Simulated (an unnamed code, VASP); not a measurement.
One calculation of ScH3Br2, two programs

```
Sc H Br
1.0
     3.70595    0.00000    0.00000
    -1.85298    3.20945    0.00000
     0.00000    0.00000    9.08061
Sc H Br
1 3 2
Direct
  0.00000 0.00000 0.00000
  0.33333 0.66667 0.17324
  0.66667 0.33333 0.82676
  0.00000 0.00000 0.50000
  0.33333 0.66667 0.66381
  0.66667 0.33333 0.33619
```

Change from the starting cell: species swapped into the Sn2PbSe3 type (P-3m1, No. 164).

Alike in both runs: task relaxation of cell and atoms; functional PBE; k mesh 6 × 6 × 2; occupations gaussian, width 0.1 eV; no spin polarisation.

|  | VASP | unnamed code |
| --- | --- | --- |
| version | VASP 6.6.1 | unnamed code |
| potentials or method | VASP PAW PBE potentials, release 64 (Sc_sv, H, Br), cutoff 600 eV | scalar-relativistic, plane waves, PAW |
| valence electrons in the cell | 28 | 28 |

The unnamed code gave:

- gap on the k mesh at the Fermi level, each at its own relaxed structure (eV): none
- relaxed volume (Å³/atom): 13.26
- relaxed length of the cell vector where the two differ most in proportion (Å): 3.481

**Question.** Estimate VASP's values.

**Answer.** gap on the k mesh at the Fermi level, each at its own relaxed structure (eV): none; relaxed volume (Å³/atom): 13.28; relaxed length of the cell vector where the two differ most in proportion (Å): 3.485.

A gap of «none» marks a metal or a gap that the smearing closes.

Noted on VASP's run: the volume moved by over 15 %.

Time and hardware:

|  | VASP | unnamed code |
| --- | --- | --- |
| wall time | not given | 36 s |
| run on | 1 core | 1 thread |
| processor | AMD EPYC 9R45 (Zen 5) | Arm Neoverse N1 |
| launch command | `mpirun -np 1 vasp_std > vasp.out` | `dft run input.yaml --threads 1 --pin off --max-ram 2048MiB --backend cpu --events-out ev --progress --plain --runs-dir out` |

Each time is that of a single run on a shared host, so it is rough. The unnamed code's time covers its whole relaxation, of 10 steps. The unnamed code was a development build. These times show the scale of the cost.
